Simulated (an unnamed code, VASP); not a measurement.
## BeCu2SiS4: VASP beside the unnamed code

File POSCAR:

```
BeCu2SiS4
1.0
   -2.5029285361      2.5029285361      5.2983880723
    2.5029285361     -2.5029285361      5.2983880723
    2.5029285361      2.5029285361     -5.2983880723
Cu Be Si S
2 1 1 4
Direct
    0.7500000000      0.2500000000      0.5000000000
    0.2500000000      0.7500000000      0.5000000000
    0.0000000000      0.0000000000      0.0000000000
    0.5000000000      0.5000000000      0.0000000000
    0.8665282374      0.8665282374      0.5014164823
    0.1334717626      0.6348882449      0.0000000000
    0.6348882449      0.1334717626      0.0000000000
    0.3651117551      0.3651117551      0.4985835177
```

File INCAR.step1:

```
SYSTEM = BeCu2SiS4
PREC     = Accurate       ! precision mode
ENCUT    = 520            ! plane-wave cutoff, eV
EDIFF    = 1E-5           ! SCF threshold, eV
ISMEAR   = 0              ! smearing method
SIGMA    = 0.01           ! smearing width, eV
LREAL    = .FALSE.        ! projectors in reciprocal space
LASPH    = .TRUE.         ! aspherical terms in the spheres
NELM     = 80             ! most SCF steps
ALGO     = Normal         ! electronic algorithm
ISIF     = 2              ! what is computed and relaxed
LWAVE    = .TRUE.         ! write WAVECAR
LCHARG   = .FALSE.        ! write CHGCAR
GGA      = PE             ! functional
NBANDS   = 36             ! bands
KPAR     = 4
```

Contents of INCAR.step2:

```
SYSTEM = BeCu2SiS4
PREC     = Accurate       ! precision mode
ENCUT    = 520            ! plane-wave cutoff, eV
EDIFF    = 1E-6           ! SCF threshold, eV
ISMEAR   = 0              ! smearing method
SIGMA    = 0.01           ! smearing width, eV
LREAL    = .FALSE.        ! projectors in reciprocal space
LASPH    = .TRUE.         ! aspherical terms in the spheres
NELM     = 80             ! most SCF steps
ALGO     = Normal         ! electronic algorithm
ISIF     = 2              ! what is computed and relaxed
LWAVE    = .FALSE.        ! write WAVECAR
LCHARG   = .FALSE.        ! write CHGCAR
GGA      = PE             ! functional
LHFCALC  = .TRUE.         ! exact exchange
AEXX     = 0.25           ! exact-exchange fraction
PRECFOCK = Fast         
ISTART   = 1            
NBANDS   = 36             ! bands
KPAR     = 4
```

KPOINTS

```
regular mesh
0
G
  4 4 4
  0 0 0
```

Input for the unnamed code:

```yaml
crystal:
  lattice:
    - [-2.5029285361, 2.5029285361, 5.2983880723]
    - [2.5029285361, -2.5029285361, 5.2983880723]
    - [2.5029285361, 2.5029285361, -5.2983880723]
  atoms:
    - { symbol: Cu, position: [0.75, 0.25, 0.5] }
    - { symbol: Cu, position: [0.25, 0.75, 0.5] }
    - { symbol: Be, position: [0.0, 0.0, 0.0] }
    - { symbol: Si, position: [0.5, 0.5, 0.0] }
    - { symbol: S, position: [0.8665282374, 0.8665282374, 0.5014164823] }
    - { symbol: S, position: [0.1334717626, 0.6348882449, 0.0] }
    - { symbol: S, position: [0.6348882449, 0.1334717626, 0.0] }
    - { symbol: S, position: [0.3651117551, 0.3651117551, 0.4985835177] }
kpoints:
  mp_grid: { grid: [4, 4, 4] }
  band_path:
    path:
      - [0.0, 0.0, 0.0]
      - [0.0, 0.0, 0.5]
      - [0.25, 0.25, 0.25]
      - [0.0, 0.5, 0.0]
      - [0.5, 0.5, -0.5]
      - [0.3057891031, 0.6942108969, -0.3057891031]
      - [-0.3057891031, 0.3057891031, 0.3057891031]
      - [-0.1115782062, 0.1115782062, 0.5]
      - [0.5, 0.5, -0.1115782062]
    npoints: 1
hamiltonian:
  xc: pbe0
scf:
  occupations: { method: fixed }
  n_extra_bands: 6
output:
  forces: true
  stress: true
  eigenvalues: true
  write_density: true
  write_potential: true
  elf: true
  volumetric_format: npy
```

Alike in both runs: task single point; functional PBE0; k mesh 4 × 4 × 4; no spin polarisation.

|  | VASP | unnamed code |
| --- | --- | --- |
| version | VASP 6.6.1 | unnamed code |
| potentials or method | VASP PAW PBE potentials, release 64 (Cu, Be, Si, S) | plane waves, PAW |
| plane-wave cutoff (eV) | 520 | 420 |
| occupations | gaussian, width 0.01 eV | fixed |
| valence electrons in the cell | 52 | 68 |

|  | VASP | unnamed code | unnamed code less VASP |
| --- | --- | --- | --- |
| gap on the k mesh at the Fermi level (eV) | 3.44 | 3.42 | -0.017 |
| pressure (GPa) | 0.5 | 0.8 | +0.31 |
| traceless stress, the component that is largest in VASP (GPa) | 0.44 | 0.43 | -0.010 |
| rms of the force components (eV/Å) | 0.140 | 0.126 | -0.0139 |

Atom by atom the forces differ by 0.018 eV/Å (rms over components). VASP's potentials hold 52 valence electrons a cell and the unnamed code's 68, so a difference there can come from the potentials and not from the codes. The unnamed code's warnings: stress exchange threshold loose, stress scf threshold loose.

The k mesh is coarse, so the values compare programs but aren't converged.

How long it took:

- unnamed code: 126 s of wall time on 1 NVIDIA H100 GPU, with 2 threads of an AMD EPYC 7R13 (Zen 3).

Each run was timed once on a host shared with other jobs, which can slow it. A run may also have computed things that aren't shown. The unnamed code was a development build. These times show the scale of the cost.
